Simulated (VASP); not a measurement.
# Si2C in VASP: a series of runs

The runs below take Si2C through single point, relaxation of cell and atoms, with PBE.

Everything below comes from runs of VASP 6.6.1. Logs are shortened: lines on timing, memory, paths and dates and some standing lists are left out, and cuts for length are marked.

## (1) The cell of the first run

The typed cell holds 6 atoms: a = 4.755 Å, b = 4.755 Å, c = 4.012 Å, α = 90.00°, β = 90.00°, γ = 45.03°.

## (2) Single point, PBE

Contents of INCAR:

```
SYSTEM = Si2C
PREC     = Accurate       ! precision mode
ENCUT    = 520            ! plane-wave cutoff, eV
EDIFF    = 1E-7           ! SCF threshold, eV
ISMEAR   = 0              ! smearing method
SIGMA    = 0.1            ! smearing width, eV
LREAL    = .False.        ! projectors in reciprocal space
LASPH    = .True.         ! aspherical terms in the spheres
NELM     = 100            ! most SCF steps
ALGO     = Normal         ! electronic algorithm
ISIF     = 2              ! what is computed and relaxed
LWAVE    = .False.        ! write WAVECAR
LCHARG   = .False.        ! write CHGCAR
GGA      = PE             ! functional
NBANDS   = 21             ! bands
```

Contents of KPOINTS:

```
Automatic mesh
0
Gamma
  6 6 4
  0 0 0
```

Contents of POSCAR:

```
Si2C
1.0
    4.3926718630     -1.8207820814      0.0000000000
    4.3926718630      1.8207820814      0.0000000000
    0.0000000000      0.0000000000      4.0115979987
Si C
4 2
Direct
    0.6153099550      0.1152092330      0.2500000000
   -0.1152092330      0.3846900450      0.2500000000
    0.3846900450     -0.1152092330      0.7500000000
    0.1152092330      0.6153099550      0.7500000000
    0.2500199385      0.7499800615      0.2500000000
    0.7499800615      0.2500199385      0.7500000000
```

Potentials or basis: VASP PAW PBE potentials, release 64 (Si, C).

Started as:

```
$ cat potpaw_PBE.64/Si/POTCAR potpaw_PBE.64/C/POTCAR > POTCAR
$ mpirun -np 1 vasp_std > vasp.out
```

OUTCAR:

```text
SYSTEM = Si2C
   PREC = Accurate
   ENCUT = 520
   EDIFF = 1E-7
   ISMEAR = 0
   LREAL = .False.
   LASPH = .True.
   NELM = 100
   ISIF = 2
   GGA = PE

 ion  position               nearest neighbor table
   1  0.615  0.115  0.250-   5 2.17   5 2.17   6 2.33   6 2.33   2 2.37   4 2.71   4 2.71   4 2.71
                             4 2.71   2 2.72   2 2.72   3 2.85   3 2.85
   2  0.885  0.385  0.250-   5 2.17   5 2.17   6 2.33   6 2.33   1 2.37   3 2.71   3 2.71   3 2.71
                             3 2.71   1 2.72   1 2.72   4 2.85   4 2.85
   3  0.385  0.885  0.750-   6 2.17   6 2.17   5 2.33   5 2.33   4 2.37   2 2.71   2 2.71   2 2.71
                             2 2.71   4 2.72   4 2.72   1 2.85   1 2.85
   4  0.115  0.615  0.750-   6 2.17   6 2.17   5 2.33   5 2.33   3 2.37   1 2.71   1 2.71   1 2.71
                             1 2.71   3 2.72   3 2.72   2 2.85   2 2.85
   5  0.250  0.750  0.250-   2 2.17   1 2.17   1 2.17   2 2.17   3 2.33   4 2.33   3 2.33   4 2.33

   6  0.750  0.250  0.750-   3 2.17   4 2.17   3 2.17   4 2.17   1 2.33   2 2.33   1 2.33   2 2.33

  LATTYP: Found a base centered orthorhombic cell.
 ALAT       =     3.6415641628
 B/A-ratio  =     2.4125192728
 C/A-ratio  =     1.1016139822

  Lattice vectors:

 A1 = (  -4.3926718630,  -1.8207820814,   0.0000000000)
 A2 = (   4.3926718630,  -1.8207820814,   0.0000000000)
 A3 = (   0.0000000000,   0.0000000000,   4.0115979987)

Analysis of symmetry for initial positions (statically):
=====================================================================
 Subroutine PRICEL returns:
 Original cell was already a primitive cell.

 Routine SETGRP: Setting up the symmetry group for a
 base centered orthorhombic supercell.

 Subroutine GETGRP returns: Found  8 space group operations
 (whereof  4 operations were pure point group operations)
 out of a pool of  8 trial point group operations.

The static configuration has the point symmetry C_2h.
 The point group associated with its full space group is D_2h.

Analysis of symmetry for dynamics (positions and initial velocities):
=====================================================================
 Subroutine PRICEL returns:
 Original cell was already a primitive cell.

 Routine SETGRP: Setting up the symmetry group for a
 base centered orthorhombic supercell.

 Subroutine GETGRP returns: Found  8 space group operations
 (whereof  4 operations were pure point group operations)
 out of a pool of  8 trial point group operations.

The dynamic configuration has the point symmetry C_2h.
 The point group associated with its full space group is D_2h.

 Subroutine INISYM returns: Found  8 space group operations
 (whereof  4 operations are pure point group operations),
 and found     1 'primitive' translations

----------------------------------------------------------------------------------------

                                     Primitive cell

  volume of cell :      64.1703

  direct lattice vectors                    reciprocal lattice vectors
     4.392671863 -1.820782081  0.000000000     0.113825939 -0.274607272  0.000000000
     4.392671863  1.820782081  0.000000000     0.113825939  0.274607272  0.000000000
     0.000000000  0.000000000  4.011597999     0.000000000  0.000000000  0.249277221

  length of vectors
     4.755082910  4.755082910  4.011597999     0.297263348  0.297263348  0.249277221

  position of ions in fractional coordinates (direct lattice)
     0.615309955  0.115209233  0.250000000
     0.884790767  0.384690045  0.250000000
     0.384690045  0.884790767  0.750000000
     0.115209233  0.615309955  0.750000000
     0.250019939  0.749980061  0.250000000
     0.749980061  0.250019939  0.750000000

  ion indices of the primitive-cell ions
   primitive index   ion index
                 1           1
                 2           2
                 3           3
                 4           4
                 5           5
                 6           6

----------------------------------------------------------------------------------------

 KPOINTS: Automatic mesh

Automatic generation of k-mesh.
 Grid dimensions read from file:
 generate k-points for:    6    6    4

 Generating k-lattice:

  Cartesian coordinates                     Fractional coordinates (reciprocal lattice)
     0.018970990 -0.045767879  0.000000000     0.166666667  0.000000000  0.000000000
     0.018970990  0.045767879  0.000000000     0.000000000  0.166666667  0.000000000
     0.000000000  0.000000000  0.062319305     0.000000000  0.000000000  0.250000000

  Length of vectors
     0.049543891  0.049543891  0.062319305

  Shift w.r.t. Gamma in fractional coordinates (k-lattice)
     0.000000000  0.000000000  0.000000000

 Subroutine IBZKPT returns following result:
 ===========================================

 Found     39 irreducible k-points:

 Following reciprocal coordinates:
            Coordinates               Weight
  0.000000  0.000000  0.000000      1.000000
  0.166667  0.000000  0.000000      4.000000
  0.333333 -0.000000  0.000000      4.000000
  0.500000  0.000000  0.000000      2.000000
  0.166667  0.166667  0.000000      2.000000
  0.333333  0.166667  0.000000      4.000000
[... 16 lines left out ...]
  0.333333  0.333333  0.250000      4.000000
  0.500000  0.333333  0.250000      8.000000
 [... further k-points ...]
   k-points           NKPTS =     39   k-points in BZ     NKDIM =     39   number of bands    NBANDS=     21
   number of dos      NEDOS =    301   number of ions     NIONS =      6
   total plane-waves  NPLWV =  38880
   dimension x,y,z NGX =    36 NGY =   36 NGZ =   30
   dimension x,y,z NGXF=    72 NGYF=   72 NGZF=   60
   ions per type =               4   2
   NGX,Y,Z   is equivalent  to a cutoff of  12.59, 12.59, 12.43 a.u.
   NGXF,Y,Z  is equivalent  to a cutoff of  25.17, 25.17, 24.86 a.u.
 SYSTEM =  Si2C
   PREC   = accura    normal or accurate (medium, high low for compatibility)
   ISTART =      0    job   : 0-new  1-cont  2-samecut
   ICHARG =      2    charge: 1-file 2-atom 10-const
   ISPIN  =      1    spin polarized calculation?
   LNONCOLLINEAR =      F non collinear calculations
   LSORBIT =      F    spin-orbit coupling
   LASPH  =      T    aspherical Exc in radial PAW
   ENCUT  =  520.0 eV  38.22 Ry    6.18 a.u.   8.84  8.84  7.46*2*pi/ulx,y,z
   NELM   =    100;   NELMIN=  2; NELMDL= -5     # of ELM steps
   EDIFF  = 0.1E-06   stopping-criterion for ELM
   LREAL  =      F    real-space projection
   EDIFFG = 0.1E-05   stopping-criterion for IOM
   NSW    =      0    number of steps for IOM
   IBRION =     -1    ionic relax: 0-MD 1-quasi-New 2-CG
   NFREE  =      0    steps in history (QN), initial steepest desc. (CG)
   ISIF   =      2    stress and relaxation
   ISYM   =      2    0-nonsym 1-usesym 2-fastsym
   POTIM  = 0.5000    time-step for ionic-motion
   TEBEG  =    0.0;   TEEND  =   0.0 temperature during run
   PSTRESS=    0.0 pullay stress
   NELECT =      24.0000    total number of electrons
   NUPDOWN=      -1.0000    fix difference up-down
   EMIN   =  10.00;   EMAX   =-10.00  energy-range for DOS
   EFERMI =   0.00;   METHOD = LEGACY
   ISMEAR =     0;   SIGMA  =   0.10  broadening in eV -4-tet -1-fermi 0-gaus
   EFERMI_NEDOS =   21; number of points for ismear=-14 and -15
   IALGO  =     38    algorithm
   IMIX   =      4    mixing-type and parameters
     AMIX     =   0.40;   BMIX     =  1.00
     AMIX_MAG =   1.60;   BMIX_MAG =  1.00
  volume/ion in A,a.u.               =      10.70        72.17
  Fermi-wavevector in a.u.,A,eV,Ry     =   1.179507  2.228945 18.928926  1.391237
  Thomas-Fermi vector in A             =   2.315817
   LORBIT       =      0    0 simple, 1 ext, 2 COOP (PROOUT), +10 PAW based schemes
   GGA     = PE    functional components
   LHFCALC =     F    Hartree Fock is set to
   AEXX    =    0.0000 exact exchange contribution
   IVDW    =     0    specifies the selected vdW correction
   LEPSILON=     F    determine dielectric tensor
   LRPA    =     F    only Hartree local field effects (RPA)
 non-spin polarized calculation
 Gauss-broadening in eV      SIGMA  =   0.10
  energy-cutoff  :      520.00
  volume of cell :       64.17
 maximum number of plane-waves:      1745
   NGX = 17   NGY = 17   NGZ = 15

 number of electron      24.0000002 magnetization

 Free energy of the ion-electron system (eV)
  ---------------------------------------------------
  ext. energy  EPLUGINS =         0.00000000
  ---------------------------------------------------
  free energy    TOTEN  =       -32.93992647 eV

  energy without entropy =      -32.92667374  energy(sigma->0) =      -32.93330010

 E-fermi :  11.0629     XC(G=0): -11.9495

 val. band max:       11.0174733945   @ k =   0.0000   0.0000   0.5000
 cond. band min:      11.0924301941   @ k =  -0.1667   0.1667   0.0000
 fundamental gap:      0.0749567996
 Fermi energy:        11.0628640975

 k-point     1 :       0.0000    0.0000    0.0000
  band No.  band energies     occupation
      1      -5.9069      2.00000
      2       1.3218      2.00000
      3       1.9713      2.00000
      4       2.0413      2.00000
      5       2.9262      2.00000
      6       4.2604      2.00000
[... 13 lines left out ...]
     20      17.2030      0.00000
     21      17.4654      0.00000

 k-point     2 :       0.1667    0.0000    0.0000
  band No.  band energies     occupation
      1      -5.5873      2.00000
      2       0.8983      2.00000
      3       1.2336      2.00000
      4       2.7659      2.00000
      5       3.2370      2.00000
      6       3.4330      2.00000
[... 13 lines left out ...]
     20      17.6402      0.00000
     21      18.1727      0.00000

 k-point     3 :       0.3333   -0.0000    0.0000
  band No.  band energies     occupation
      1      -4.6403      2.00000
      2      -1.0927      2.00000
      3       1.1502      2.00000
      4       2.8851      2.00000
      5       3.4031      2.00000
      6       4.1588      2.00000
[... 13 lines left out ...]
     20      17.2472      0.00000
     21      18.5567      0.00000

 k-point     4 :       0.5000    0.0000    0.0000
  band No.  band energies     occupation
      1      -3.1077      2.00000
      2      -3.1065      2.00000
      3       1.7763      2.00000
      4       1.7772      2.00000
      5       4.3625      2.00000
      6       4.3636      2.00000
[... 13 lines left out ...]
     20      16.6428      0.00000
     21      18.8576      0.00000

 k-point     5 :       0.1667    0.1667    0.0000
  band No.  band energies     occupation
      1      -5.7659      2.00000
      2      -0.0003      2.00000
      3       1.3841      2.00000
      4       3.0584      2.00000
      5       4.1034      2.00000
      6       4.3943      2.00000
[... 13 lines left out ...]
     20      16.9878      0.00000
     21      16.9952      0.00000
[... 382 lines left out ...]
     20      17.8646      0.00000
     21      18.3985      0.00000

 k-point    22 :      -0.1667    0.1667    0.2500
  band No.  band energies     occupation
      1      -4.2579      2.00000
      2      -0.7911      2.00000
      3       0.4033      2.00000
      4       3.1725      2.00000
      5       3.2793      2.00000
      6       3.6153      2.00000
[... 13 lines left out ...]
     20      17.5330      0.00000
     21      17.5764      0.00000

 k-point    23 :       0.3333    0.3333    0.2500
  band No.  band energies     occupation
      1      -4.8982      2.00000
      2      -0.9377      2.00000
      3      -0.9046      2.00000
      4       3.3367      2.00000
      5       4.3271      2.00000
      6       4.8329      2.00000
[... 13 lines left out ...]
     20      15.9474      0.00000
     21      17.6276      0.00000

 k-point    24 :       0.5000    0.3333    0.2500
  band No.  band energies     occupation
      1      -4.4611      2.00000
      2      -1.0854      2.00000
      3      -0.5846      2.00000
      4       1.7700      2.00000
      5       3.2819      2.00000
      6       5.4646      2.00000
[... 13 lines left out ...]
     20      16.8725      0.00000
     21      18.1433      0.00000

 [... further k-points ...]

------------------------ aborting loop because EDIFF is reached ----------------------------------------

  FORCE on cell =-STRESS in cart. coord.  units (eV):
  Direction    XX          YY          ZZ          XY          YZ          ZX
  --------------------------------------------------------------------------------------
  -------------------------------------------------------------------------------------
  Total        0.0022966      0.0535102      0.0097757      0.0000000      0.0000000      0.0000000
  in kB        0.0573414      1.3360194      0.2440753      0.0000000      0.0000000      0.0000000
  external PRESSURE =       0.5458121 kB  Pullay stress =       0.0000000 kB

 VOLUME and BASIS-vectors are now :
 -----------------------------------------------------------------------------
  energy-cutoff  :      520.00
  volume of cell :       64.17
      direct lattice vectors                 reciprocal lattice vectors
     4.392671863 -1.820782081  0.000000000     0.113825939 -0.274607272  0.000000000
     4.392671863  1.820782081  0.000000000     0.113825939  0.274607272  0.000000000
     0.000000000  0.000000000  4.011597999     0.000000000  0.000000000  0.249277221

 POSITION                                       TOTAL-FORCE (eV/Angst)
 -----------------------------------------------------------------------------------
      3.20893     -0.91057      1.00290        -0.003785      0.000936      0.000000
      5.57641     -0.91057      1.00290         0.003785      0.000936      0.000000
      5.57641      0.91057      3.00870         0.003785     -0.000936     -0.000000
      3.20893      0.91057      3.00870        -0.003785     -0.000936     -0.000000
      4.39267      0.91032      1.00290         0.000000      0.000625     -0.000000
      4.39267     -0.91032      3.00870         0.000000     -0.000625     -0.000000
 -----------------------------------------------------------------------------------
    total drift:                               -0.000000     -0.000000     -0.000000

  FREE ENERGIE OF THE ION-ELECTRON SYSTEM (eV)
  ---------------------------------------------------
  free  energy   TOTEN  =       -32.9399264662 eV

  energy  without entropy=      -32.9266737377  energy(sigma->0) =      -32.93330010
```

Wall time 33 s (1 thread of AMD EPYC 9R45 (Zen 5), shared host); peak memory 0.17 GiB.

Results:

| Item | Value |
| --- | --- |
| Free energy | -32.9399 eV |
| Pressure | 0.1 GPa |
| Largest force | 0.004 eV/Å |
| Band gap on the k mesh | zero (bands 12 and 13 overlap by 2.87 eV) |

Forces in eV/Å, atoms in the order of the input:
```
Si  -0.004  0.001  0.000
Si   0.004  0.001  0.000
Si   0.004 -0.001  0.000
Si  -0.004 -0.001  0.000
C    0.000  0.001  0.000
C    0.000 -0.001  0.000
```

Levels at points of the mesh, in eV from the Fermi level:
| k point | band 8 | band 9 | band 10 | band 11 | band 12 | band 13 | band 14 | band 15 | band 16 | band 17 |
| --- | --- | --- | --- | --- | --- | --- | --- | --- | --- | --- |
| (0.00, 0.00, 0.00) | -3.02 | -2.91 | -1.77 | -0.82 | -0.62 | -0.40 | -0.29 | -0.06 | 2.24 | 4.66 |
| (0.50, 0.00, 0.00) | -5.41 | -3.16 | -3.16 | -0.75 | -0.75 | -0.52 | -0.52 | 4.09 | 4.09 | 5.08 |
| (0.50, 0.50, 0.00) | -4.28 | -2.02 | -1.97 | -0.51 | 0.21 | 0.27 | 0.59 | 1.25 | 1.46 | 2.32 |
| (0.00, 0.00, 0.50) | -4.97 | -4.31 | -4.31 | -0.82 | -0.82 | -0.05 | -0.05 | 1.57 | 1.57 | 6.32 |
| (0.50, 0.00, 0.50) | -6.87 | -1.80 | -1.80 | 0.44 | 0.44 | 0.63 | 0.63 | 5.54 | 5.54 | 6.47 |
| (0.50, 0.50, 0.50) | -4.84 | -0.78 | -0.78 | 1.42 | 1.42 | 2.23 | 2.23 | 2.41 | 2.41 | 3.25 |

Caveat: the k points lie up to 0.39 Å⁻¹ apart, too coarse for converged energies and pressures of a metal.

(Continued in part 2 of 2.)

The gap in the log of VASP goes by the Fermi energy; the results here count the filled bands.